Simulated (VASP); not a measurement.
# Ti9Si in VASP: notebook

Runs on Ti9Si. Level: PBE. Tasks: single point.

Program: VASP 6.6.1. These are calculated values, not measurements. Logs are shortened: lines on timing, memory, paths and dates and some standing lists are left out, and cuts for length are marked.

## Step 1: The cell of the first run

The cell holds a slab with vacuum, 10 atoms: a = 4.579 Å, b = 5.384 Å, c = 20.801 Å, α = 90.00°, β = 90.00°, γ = 115.17°.

## Step 2: Single point, PBE

The input, INCAR:

```
SYSTEM = Ti9Si
ALGO = Normal ; DIPOL = 0.5 0.5 0.338
EDIFF = 1E-6 ; ENCUT = 520
GGA = PE ; IDIPOL = 3
ISIF = 2 ; ISMEAR = 0
LASPH = .TRUE. ; LCHARG = .FALSE.
LDIPOL = .TRUE. ; LREAL = .FALSE.
LWAVE = .FALSE. ; NBANDS = 67
NELM = 80 ; PREC = Accurate
SIGMA = 0.1
```

The input, KPOINTS:

```
k-points
0
G
  7 6 1
  0 0 0
```

The input, POSCAR:

```
Ti9Si
1.0
    4.5793473381      0.0000000000      0.0000000000
   -2.2896736690      4.8731803173      0.0000000000
    0.0000000000      0.0000000000     20.8008028311
Ti Si
9 1
Direct
    0.5259511637      0.0519023274      0.1923002700
    0.8311413964      0.6622827928      0.2107665519
    0.1363316291      0.2726632583      0.2292328340
    0.3570925601      0.7141851202      0.3030979621
    0.6640847992      0.3281368264      0.3193552711
    0.9697449144      0.9393324533      0.3378269322
    0.1905287611      0.3816414126      0.4115069858
    0.5011079414      0.0025593214      0.4254608482
    0.8026484359      0.6055378280      0.4471367238
    1.0526484359      1.1055378280      0.5030277083
```

Potentials or basis: VASP PAW PBE potentials, release 64 (Ti_sv, Si).

Run with:

```bash
$ cat potpaw_PBE.64/Ti_sv/POTCAR potpaw_PBE.64/Si/POTCAR > POTCAR
$ mpirun -np 1 vasp_std > vasp.out
```

OUTCAR:

```text
SYSTEM = Ti9Si
   EDIFF = 1E-6
   ENCUT = 520
   GGA = PE
   ISIF = 2
   ISMEAR = 0
   LASPH = .TRUE.
   LREAL = .FALSE.
   NELM = 80
   PREC = Accurate

 ion  position               nearest neighbor table
   1  0.526  0.052  0.192-   3 2.64   3 2.64   4 2.83
   2  0.831  0.662  0.211-   5 2.78
   3  0.136  0.273  0.229-   1 2.64   1 2.64   4 2.64   6 2.78
   4  0.357  0.714  0.303-   6 2.64   6 2.64   3 2.64   7 2.78   1 2.83   8 2.91
   5  0.664  0.328  0.319-   8 2.72   2 2.78
   6  0.970  0.939  0.338-   4 2.64   4 2.64   7 2.64   3 2.78   9 2.80
   7  0.191  0.382  0.412-  10 2.33   9 2.64   9 2.64   6 2.64   4 2.78
   8  0.501  0.003  0.425-   5 2.72  10 2.85  10 2.85   4 2.91
   9  0.803  0.606  0.447-   7 2.64   7 2.64  10 2.70   6 2.80
  10  0.053  0.106  0.503-   7 2.33   9 2.70   8 2.85   8 2.85

  LATTYP: Found a base centered orthorhombic cell.
 ALAT       =     4.5793473381
 B/A-ratio  =     2.1283296319
 C/A-ratio  =     4.5423072974

  Lattice vectors:

 A1 = (   2.2896736690,  -4.8731803173,   0.0000000000)
 A2 = (   2.2896736691,   4.8731803173,   0.0000000000)
 A3 = (   0.0000000000,   0.0000000000,  20.8008028311)

Analysis of symmetry for initial positions (statically):
=====================================================================
 Subroutine PRICEL returns:
 Original cell was already a primitive cell.

 Routine SETGRP: Setting up the symmetry group for a
 base centered orthorhombic supercell.

 Subroutine GETGRP returns: Found  1 space group operations
 (whereof  1 operations were pure point group operations)
 out of a pool of  8 trial point group operations.

The static configuration has the point symmetry C_1 .

Analysis of symmetry for dynamics (positions and initial velocities):
=====================================================================
 Subroutine PRICEL returns:
 Original cell was already a primitive cell.

 Routine SETGRP: Setting up the symmetry group for a
 base centered orthorhombic supercell.

 Subroutine GETGRP returns: Found  1 space group operations
 (whereof  1 operations were pure point group operations)
 out of a pool of  8 trial point group operations.

The dynamic configuration has the point symmetry C_1 .

 Subroutine INISYM returns: Found  1 space group operations
 (whereof  1 operations are pure point group operations),
 and found     1 'primitive' translations

----------------------------------------------------------------------------------------

                                     Primitive cell

  volume of cell :     464.1904

  direct lattice vectors                    reciprocal lattice vectors
     4.579347338  0.000000000  0.000000000     0.218371730  0.102602401  0.000000000
    -2.289673669  4.873180317  0.000000000     0.000000000  0.205204802  0.000000000
     0.000000000  0.000000000 20.800802831     0.000000000  0.000000000  0.048075067

  length of vectors
     4.579347338  5.384281931 20.800802831     0.241274667  0.205204802  0.048075067

  position of ions in fractional coordinates (direct lattice)
     0.525951164  0.051902327  0.192300270
     0.831141396  0.662282793  0.210766552
     0.136331629  0.272663258  0.229232834
     0.357092560  0.714185120  0.303097962
     0.664084799  0.328136826  0.319355271
     0.969744914  0.939332453  0.337826932
     0.190528761  0.381641413  0.411506986
     0.501107941  0.002559321  0.425460848
     0.802648436  0.605537828  0.447136724
     0.052648436  0.105537828  0.503027708

  ion indices of the primitive-cell ions
   primitive index   ion index
                 1           1
                 2           2
                 3           3
                 4           4
                 5           5
                 6           6
                 7           7
                 8           8
                 9           9
                10          10

----------------------------------------------------------------------------------------

 KPOINTS: k-points

Automatic generation of k-mesh.
 Grid dimensions read from file:
 generate k-points for:    7    6    1
[... 28 lines left out ...]
|                                                                             |
|     Results are often still useful ...                                      |
|                                                                             |
 -----------------------------------------------------------------------------

 WARNING: IBZKPT: internal override: KBLOWUP is changed to .FALSE.
      ... skipping the blow-up phase ...

 Subroutine IBZKPT returns following result:
 ===========================================

 Found     22 irreducible k-points:

 Following reciprocal coordinates:
            Coordinates               Weight
  0.000000  0.000000  0.000000      1.000000
  0.142857  0.000000  0.000000      2.000000
  0.285714  0.000000  0.000000      2.000000
  0.428571  0.000000  0.000000      2.000000
  0.000000  0.166667  0.000000      2.000000
  0.142857  0.166667  0.000000      2.000000
[... 14 lines left out ...]
  0.285714  0.500000  0.000000      2.000000
  0.428571  0.500000  0.000000      2.000000
   k-points           NKPTS =     22   k-points in BZ     NKDIM =     22   number of bands    NBANDS=     67
   number of dos      NEDOS =    301   number of ions     NIONS =     10
   total plane-waves  NPLWV = 230400
   dimension x,y,z NGX =    36 NGY =   40 NGZ =  160
   dimension x,y,z NGXF=    72 NGYF=   80 NGZF=  320
   ions per type =               9   1
   NGX,Y,Z   is equivalent  to a cutoff of  13.07, 12.35, 12.79 a.u.
   NGXF,Y,Z  is equivalent  to a cutoff of  26.14, 24.70, 25.58 a.u.
 SYSTEM =  Ti9Si
   PREC   = accura    normal or accurate (medium, high low for compatibility)
   ISTART =      0    job   : 0-new  1-cont  2-samecut
   ICHARG =      2    charge: 1-file 2-atom 10-const
   ISPIN  =      1    spin polarized calculation?
   LNONCOLLINEAR =      F non collinear calculations
   LSORBIT =      F    spin-orbit coupling
   LASPH  =      T    aspherical Exc in radial PAW
   ENCUT  =  520.0 eV  38.22 Ry    6.18 a.u.   8.51 10.01 38.68*2*pi/ulx,y,z
   NELM   =     80;   NELMIN=  2; NELMDL= -5     # of ELM steps
   EDIFF  = 0.1E-05   stopping-criterion for ELM
   LREAL  =      F    real-space projection
   EDIFFG = 0.1E-04   stopping-criterion for IOM
   NSW    =      0    number of steps for IOM
   IBRION =     -1    ionic relax: 0-MD 1-quasi-New 2-CG
   NFREE  =      0    steps in history (QN), initial steepest desc. (CG)
   ISIF   =      2    stress and relaxation
   ISYM   =      2    0-nonsym 1-usesym 2-fastsym
   POTIM  = 0.5000    time-step for ionic-motion
   TEBEG  =    0.0;   TEEND  =   0.0 temperature during run
   PSTRESS=    0.0 pullay stress
   NELECT =     112.0000    total number of electrons
   NUPDOWN=      -1.0000    fix difference up-down
   EMIN   =  10.00;   EMAX   =-10.00  energy-range for DOS
   EFERMI =   0.00;   METHOD = LEGACY
   ISMEAR =     0;   SIGMA  =   0.10  broadening in eV -4-tet -1-fermi 0-gaus
   EFERMI_NEDOS =   21; number of points for ismear=-14 and -15
   IALGO  =     38    algorithm
   IMIX   =      4    mixing-type and parameters
     AMIX     =   0.40;   BMIX     =  1.00
     AMIX_MAG =   1.60;   BMIX_MAG =  1.00
  volume/ion in A,a.u.               =      46.42       313.25
  Fermi-wavevector in a.u.,A,eV,Ry     =   1.019175  1.925962 14.132613  1.038718
  Thomas-Fermi vector in A             =   2.152674
   LORBIT       =      0    0 simple, 1 ext, 2 COOP (PROOUT), +10 PAW based schemes
   GGA     = PE    functional components
   LHFCALC =     F    Hartree Fock is set to
   AEXX    =    0.0000 exact exchange contribution
   IVDW    =     0    specifies the selected vdW correction
   LEPSILON=     F    determine dielectric tensor
   LRPA    =     F    only Hartree local field effects (RPA)
 non-spin polarized calculation
 Gauss-broadening in eV      SIGMA  =   0.10
  energy-cutoff  :      520.00
  volume of cell :      464.19
 maximum number of plane-waves:     12546
 NGX is ok and might be reduce to    36

 dipolmoment           0.000000      0.000000     -0.031533 electrons x Angstroem

 number of electron     112.0000006 magnetization

 dipolmoment           0.000000      0.000000      0.086622 electrons x Angstroem

 Free energy of the ion-electron system (eV)
  ---------------------------------------------------
  ext. energy  EPLUGINS =         0.00000000
  ---------------------------------------------------
  free energy    TOTEN  =       -71.20560423 eV

  energy without entropy =      -71.13126342  energy(sigma->0) =      -71.16843382

 E-fermi :   0.4005     XC(G=0):  -5.1913

 val. band max:        0.3989039737   @ k =   0.0000   0.1667   0.0000
 cond. band min:       0.4040881003   @ k =  -0.1429   0.1667   0.0000
 fundamental gap:      0.0051841266
 Fermi energy:         0.4005179395

 k-point     1 :       0.0000    0.0000    0.0000
  band No.  band energies     occupation
      1     -56.5648      2.00000
      2     -56.5219      2.00000
      3     -56.4716      2.00000
      4     -56.4669      2.00000
      5     -56.3064      2.00000
      6     -56.1924      2.00000
[... 1529 lines left out ...]
     66       1.3843      0.00000
     67       1.5673      0.00000

------------------------ aborting loop because EDIFF is reached ----------------------------------------

 vacuum level on the upper side and lower side of the slab       (xc-potential included)         0.188        -0.492

  FORCE on cell =-STRESS in cart. coord.  units (eV):
  Direction    XX          YY          ZZ          XY          YZ          ZX
  --------------------------------------------------------------------------------------
  -------------------------------------------------------------------------------------
  Total       -5.5321174     -4.2146843      0.4514095     -0.0061857     -1.9164893     -0.0001405
  in kB      -19.0943907    -14.5472021      1.5580632     -0.0213504     -6.6148623     -0.0004849
  external PRESSURE =     -10.6945099 kB  Pullay stress =       0.0000000 kB

 VOLUME and BASIS-vectors are now :
 -----------------------------------------------------------------------------
  energy-cutoff  :      520.00
  volume of cell :      464.19
      direct lattice vectors                 reciprocal lattice vectors
     4.579347338  0.000000000  0.000000000     0.218371730  0.102602401  0.000000000
    -2.289673669  4.873180317  0.000000000     0.000000000  0.205204802  0.000000000
     0.000000000  0.000000000 20.800802831     0.000000000  0.000000000  0.048075067

 POSITION                                       TOTAL-FORCE (eV/Angst)
 -----------------------------------------------------------------------------------
      2.28967      0.25293      4.00000        -0.001011      0.096508      0.109814
      2.28967      3.22742      4.38411         0.001132     -0.270414      0.470209
     -0.00000      1.32874      4.76823        -0.002085      0.073011     -0.237298
      0.00000      3.48035      6.30468         0.006142      0.232243     -0.284642
      2.28975      1.59907      6.64285        -0.004880      0.039893     -0.261164
      2.29003      4.57754      7.02707         0.000431     -0.237298     -0.056099
     -0.00134      1.85981      8.55968         0.002852      1.259168     -1.530939
      2.28889      0.01247      8.84993         0.000087     -0.144409      1.056188
      2.28912      2.95090      9.30080        -0.003015      0.046252      0.742171
     -0.00055      0.51430     10.46338         0.000347     -1.094953     -0.008239
 -----------------------------------------------------------------------------------
    total drift:                                0.000026     -0.000047      0.000603

  FREE ENERGIE OF THE ION-ELECTRON SYSTEM (eV)
  ---------------------------------------------------
  free  energy   TOTEN  =       -71.2056042270 eV

  energy  without entropy=      -71.1312634157  energy(sigma->0) =      -71.16843382

 vacuum level on the upper side and lower side of the slab         4.989         4.281
```

Wall time 23 min (1 thread of AMD EPYC 9R45 (Zen 5), shared host); peak memory 0.76 GiB.

Results:

```
Free energy            : -71.2056 eV
Largest force          : 1.982 eV/Å
Band gap on the k mesh : zero (bands 56 and 57 overlap by 0.12 eV)
```

Forces in eV/Å, atoms in the order of the input:
```
Ti  -0.001  0.097  0.110
Ti   0.001 -0.270  0.470
Ti  -0.002  0.073 -0.237
Ti   0.006  0.232 -0.285
Ti  -0.005  0.040 -0.261
Ti   0.000 -0.237 -0.056
Ti   0.003  1.259 -1.531
Ti   0.000 -0.144  1.056
Ti  -0.003  0.046  0.742
Si   0.000 -1.095 -0.008
```

Levels at points of the mesh, in eV from the Fermi level:
| k point | band 52 | band 53 | band 54 | band 55 | band 56 | band 57 | band 58 | band 59 | band 60 | band 61 |
| --- | --- | --- | --- | --- | --- | --- | --- | --- | --- | --- |
| (0.00, 0.00, 0.00) | -0.77 | -0.60 | -0.51 | -0.05 | 0.09 | 0.20 | 0.31 | 0.46 | 0.48 | 0.74 |
| (0.00, 0.50, 0.00) | -0.76 | -0.49 | -0.31 | -0.31 | -0.14 | 0.13 | 0.19 | 0.55 | 0.67 | 0.73 |

## Step 3: Single point, PBE

The input, INCAR:

```
  PREC = Accurate
  ENCUT = 520
  EDIFF = 1E-6
  ISMEAR = 0
  SIGMA = 0.1
  LREAL = False
  LASPH = True
  NELM = 60
  ALGO = Normal
  ISIF = 2
  LWAVE = False
  LCHARG = False
  LDIPOL = True
  IDIPOL = 3
  DIPOL = 0.5 0.5 0.344
  GGA = PE
  NBANDS = 67
```

The input, KPOINTS:

```
Automatic mesh
0
Gamma
  7 6 1
```

POSCAR: that of step 2 with these lines changed.

```diff
@@ -17,2 +17,2 @@
     0.8026484359      0.6055378280      0.4471367238
-    1.0526484359      1.1055378280      0.5030277083
+    0.8026484359      0.6055378280      0.5631051354
```

Potentials or basis: VASP PAW PBE potentials, release 64 (Ti_sv, Si).

Run with:

```bash
$ cat potpaw_PBE.64/Ti_sv/POTCAR potpaw_PBE.64/Si/POTCAR > POTCAR
$ mpirun -np 1 vasp_std > vasp.out
```

Wall time 25 min (1 thread of Intel Xeon 6975P-C (Granite Rapids), shared host); peak memory 0.78 GiB.

Results (log left out):

```yaml
Free_energy: -68.4955 eV
Largest_force: 1.805 eV/Å
Band_gap_on_the_k_mesh: zero (bands 56 and 57 overlap by 0.06 eV)
```

Forces on the atoms (eV/Å):
```
Ti   0.000  0.014  0.088
Ti  -0.002 -0.262  0.458
Ti   0.001  0.124 -0.122
Ti   0.002  0.231 -0.351
Ti  -0.002  0.018 -0.079
Ti   0.000 -0.077  0.081
Ti   0.004 -0.113  0.695
Ti   0.003 -0.287  0.929
Ti  -0.006  0.614 -1.698
Si   0.001 -0.262 -0.002
```

Levels at points of the mesh, in eV from the Fermi level:
```
           k point  band 52  band 53  band 54  band 55  band 56  band 57  band 58  band 59  band 60  band 61
(0.00, 0.00, 0.00)    -0.44    -0.32    -0.05    -0.02     0.06     0.13     0.34     0.35     0.47     0.48
(0.00, 0.50, 0.00)    -0.67    -0.56    -0.39    -0.18    -0.16     0.02     0.14     0.57     0.59     0.67
```

## Step 4: Single point, PBE

The input, INCAR:

```
PREC = Accurate ; ENCUT = 520
EDIFF = 1E-6 ; ISMEAR = 0
SIGMA = 0.1 ; LREAL = F
LASPH = T ; NELM = 100
ALGO = Normal ; ISIF = 2
LWAVE = F ; LCHARG = F
LDIPOL = T ; IDIPOL = 3
DIPOL = 0.5 0.5 0.339 ; GGA = PE
NBANDS = 67
```

KPOINTS is that of step 3.

POSCAR: that of step 3 with these lines changed.

```diff
@@ -17,2 +17,2 @@
     0.8026484359      0.6055378280      0.4471367238
-    0.8026484359      0.6055378280      0.5631051354
+    1.3026484359      0.6055378280      0.5141192009
```

Run with:

```bash
$ cat potpaw_PBE.64/Ti_sv/POTCAR potpaw_PBE.64/Si/POTCAR > POTCAR
$ mpirun -np 1 vasp_std > vasp.out
```

It took 27 min on 1 thread of Intel Xeon 6975P-C (Granite Rapids), shared host; peak memory 0.78 GiB.

The run converged. Its results:

| Item | Value |
| --- | --- |
| Free energy | -71.0124 eV |
| Largest force | 0.983 eV/Å |
| Band gap on the k mesh | zero (bands 56 and 57 overlap by 0.07 eV) |

Forces in eV/Å, atoms in the order of the input:
```
Ti  -0.002  0.048  0.044
Ti   0.001 -0.272  0.433
Ti   0.003  0.113 -0.169
Ti   0.000  0.252 -0.341
Ti  -0.002  0.104 -0.305
Ti  -0.002 -0.221 -0.218
Ti   0.002 -0.607 -0.773
Ti   0.002 -0.114  0.784
Ti   0.001  0.477  0.546
Si  -0.003  0.220 -0.001
```

Levels at points of the mesh, in eV from the Fermi level:
```tsv
k point	band 52	band 53	band 54	band 55	band 56	band 57	band 58	band 59	band 60	band 61
(0.00, 0.00, 0.00)	-0.71	-0.59	-0.51	-0.04	0.03	0.12	0.37	0.37	0.49	0.69
(0.00, 0.50, 0.00)	-0.92	-0.61	-0.37	-0.25	-0.14	-0.04	0.15	0.56	0.61	0.64
```

## Step 5: The runs side by side

```tsv
cell	gap on the mesh (eV)	largest force (eV/Å)
as given, atomic positions A	none	1.98
as given, atomic positions B	none	1.81
as given, atomic positions C	none	0.98
```

Alike in all rows: task single point; level PBE; potentials or basis VASP PAW PBE potentials, release 64 (Ti_sv, Si); no spin polarisation; k mesh 7 × 6 × 1; cutoff (eV) 520; smearing gaussian 0.1 eV.

Absolute energies hang on the potentials; compare differences alone.

The gap in the log of VASP goes by the Fermi energy; the results here count the filled bands.